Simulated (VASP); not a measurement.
Si2Ru2N:

```
Si Ru N
1.0
     2.94305    0.00000    0.00000
    -1.47152    2.54875    0.00000
     0.00000    0.00000    7.69477
Si Ru N
2 2 1
Cartesian
  0.0000 1.6992 1.0850
  1.4715 0.8496 6.6098
  0.0000 1.6992 5.1324
  1.4715 0.8496 2.5624
  0.0000 0.0000 0.0000
```

The cell was generated, and may not be a known phase.

- Program: VASP 6.6.1
- Task: relaxation of cell and atoms
- Functional: PBE
- Potentials or basis: VASP PAW PBE potentials, release 64 (Si, Ru_pv, N)
- Cutoff: 600 eV
- k mesh: 6 × 6 × 2
- Occupations: gaussian, width 0.1 eV
- Spin: collinear spin, ferromagnetic start
- Starting moments: [0.0, 0.0, 1.0, 1.0, 0.0] μB

At the start: pressure 20.0 GPa; volume 11.54 Å³/atom.

Problem. How do energy, volume and symmetry change on relaxing?

Solution. Over 12 steps the energy falls by 557.2 meV/atom and the volume is 11.46 Å³/atom (-0.7 %); space group P-3m1 (No. 164, to 0.1 Å) before and after; moment 0.00 μB per cell.

The path:
| step | energy change (eV) | largest force (eV/Å) | pressure (GPa) | volume (Å³) |
| --- | --- | --- | --- | --- |
| 1 | 0.0000 | 5.2537 | 19.98 | 57.72 |
| 2 | -0.6589 | 0.9714 | -30.64 | 69.36 |
| 3 | -2.0445 | 2.5842 | -18.77 | 63.74 |
| 4 | -2.0561 | 2.5856 | -17.11 | 63.31 |
| 5 | -2.1041 | 1.9763 | 10.54 | 55.48 |
| 6 | -2.6145 | 0.3394 | -6.38 | 59.10 |
| 7 | -2.6679 | 1.3052 | 9.33 | 55.75 |
| 8 | -2.7136 | 0.9016 | 2.40 | 57.05 |
| 9 | -2.7653 | 0.4030 | 0.24 | 57.30 |
| 10 | -2.7705 | 0.5001 | -0.49 | 57.40 |
| 11 | -2.7844 | 0.1752 | -0.30 | 57.28 |
| 12 | -2.7862 | 0.0194 | -0.37 | 57.31 |

Final structure:
```xyz
5
Lattice="2.8120 0.0000 0.0000 -1.4060 2.4352 0.0000 0.0000 0.0000 8.3698" Properties=species:S:1:pos:R:3 pbc="T T T"
Si    0.0000    1.6235    1.3124
Si    1.4060    0.8117    7.0574
Ru    0.0000    1.6235    5.3124
Ru    1.4060    0.8117    3.0574
N     0.0000    0.0000    0.0000
```

Caveat: the k points lie up to 0.43 Å⁻¹ apart in the final cell.

The PBE cell relaxation behind this (5 atoms in its input) took 3.5 min of wall time on one MPI rank of Intel Xeon 6975P-C (Granite Rapids). The command was `mpirun -np 1 vasp_std > vasp.out`. The host was shared with other jobs, which can slow a run.
